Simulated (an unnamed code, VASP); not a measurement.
# One calculation of ZrC4, two programs

INCAR

```
SYSTEM = ZrC4
PREC = Accurate
ENCUT = 600
EDIFF = 1E-6
ISMEAR = 0
SIGMA = 0.1
LREAL = .False.
LASPH = .True.
NELM = 60
ALGO = Normal
ISIF = 3
LWAVE = .False.
LCHARG = .False.
GGA = PE
IBRION = 2
NSW = 90
EDIFFG = -0.04
```

Contents of KPOINTS:

```
Automatic mesh
0
Gamma
  6 6 6
  0 0 0
```

Contents of POSCAR:

```
ZrC4
1.0
   -2.8781456000      2.8781456000      1.8056000300
    2.8781456000     -2.8781456000      1.8056000300
    2.8781456000      2.8781456000     -1.8056000300
Zr C
1 4
Direct
    0.0000000000      0.0000000000      0.0000000000
    0.4000000100      0.2000000100      0.6000000200
    0.2000000100      0.5999999900      0.8000000000
    0.5999999900      0.7999999900      0.3999999800
    0.7999999900      0.4000000100      0.2000000000
```

Input for the unnamed code:

```yaml
crystal:
  lattice:
    - [-2.8781456, 2.8781456, 1.80560003]
    - [2.8781456, -2.8781456, 1.80560003]
    - [2.8781456, 2.8781456, -1.80560003]
  atoms:
    - { symbol: Zr, position: [0.0, 0.0, 0.0] }
    - { symbol: C, position: [0.40000001, 0.20000001, 0.60000002] }
    - { symbol: C, position: [0.20000001, 0.59999999, 0.8] }
    - { symbol: C, position: [0.59999999, 0.79999999, 0.39999998] }
    - { symbol: C, position: [0.79999999, 0.40000001, 0.2] }
basis:
  ecutwfc: 420
kpoints:
  mp_grid: { grid: [6, 6, 6] }
hamiltonian:
  xc: pbe
scf:
  occupations: { method: gaussian, width: 0.1 }
  lower_state_search: "off"
output:
  forces: true
  stress: true
  eigenvalues: true
relax:
  adjacent_minimum: "off"
  f_tol: 0.04
  max_steps: 70
  cell: { stress_tol: 0.4 }
```

Change from the starting cell: species swapped into the HoAu4 type (I4/m, No. 87).

Alike in both runs: task relaxation of cell and atoms; functional PBE; k mesh 6 × 6 × 6; occupations gaussian, width 0.1 eV; no spin polarisation.

|  | VASP | unnamed code |
| --- | --- | --- |
| version | VASP 6.6.1 | unnamed code |
| potentials or method | VASP PAW PBE potentials, release 64 (Zr_sv, C), cutoff 600 eV | scalar-relativistic, plane waves, PAW |
| valence electrons in the cell | 28 | 28 |

The unnamed code gave:

| Property | Result |
| --- | --- |
| gap on the k mesh at the Fermi level, each at its own relaxed structure (eV) | none |
| relaxed volume (Å³/atom) | 9.92 |
| relaxed cell length with the largest relative difference (Å) | 4.167 |

Task: What did VASP give for the same quantities?

Result: gap on the k mesh at the Fermi level, each at its own relaxed structure (eV): none; relaxed volume (Å³/atom): 9.91; relaxed cell length with the largest relative difference (Å): 4.167.

A gap of «none» marks a metal or a gap that the smearing closes.

Noted on VASP's run: the volume moved by over 15 %.

How long it took:

|  | unnamed code | VASP |
| --- | --- | --- |
| wall time | 41 s | not given |
| run on | 1 thread | 1 core |
| processor | Intel Xeon Platinum 8488C (Sapphire Rapids) | AMD EPYC 9R45 (Zen 5) |
| launch command | `dft run input.yaml --threads 1 --pin off --max-ram 2048MiB --backend cpu --events-out ev --progress --plain --runs-dir out` | `mpirun -np 1 vasp_std > vasp.out` |

Each run was timed once on a shared host, so it is rough. The unnamed code's time covers its whole relaxation, of 17 steps. The unnamed code was a development build.
